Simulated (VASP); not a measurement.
Set up this calculation in VASP 6.6.1, as the native input.

* Task: single point
* Functional: PBE
* Potentials or basis: VASP PAW PBE potentials, release 64 (Na_pv)
* Cutoff: 500 eV
* k mesh: 16 × 16 × 16
* Occupations: gaussian, width 0.05 eV
* Spin: no spin polarisation
* Dipole correction: no
* Further INCAR settings: ALGO = Normal; EDIFF = 1e-06; NBANDS = 10

The structure of Na lies in POSCAR:

```
Na
1.0
   -1.9155283991      1.9155283991      1.9155283991
    1.9155283991     -1.9155283991      1.9155283991
    1.9155283991      1.9155283991     -1.9155283991
Na
1
Direct
    0.0000000000      0.0000000000      0.0000000000
```

These files were run (other wordings do the same):

INCAR

```
SYSTEM = Na
PREC = Accurate ; ENCUT = 500
EDIFF = 1E-6 ; ISMEAR = 0
SIGMA = 0.05 ; LREAL = .FALSE.
LASPH = .TRUE. ; NELM = 120
ALGO = Normal ; ISIF = 2
LWAVE = .FALSE. ; LCHARG = .FALSE.
GGA = PE ; NBANDS = 10
GGA_COMPAT = .FALSE.
```

KPOINTS

```
regular mesh
0
G
  16 16 16
  0 0 0
```

Potentials or basis: VASP PAW PBE potentials, release 64 (Na_pv).

Launch:

```console
$ cat potpaw_PBE.64/Na_pv/POTCAR > POTCAR
$ mpirun -np 1 vasp_std > vasp.out
```

Results of the run:

The pressure is 3.5 GPa and the band gap on the k mesh is zero (an odd number of electrons rules out a gap without spin polarisation).

Caveat: the cell stands under pressure.

It took 13 s on 1 thread of Intel Xeon 8481C, with other jobs on the host, peak memory 0.15 GiB.
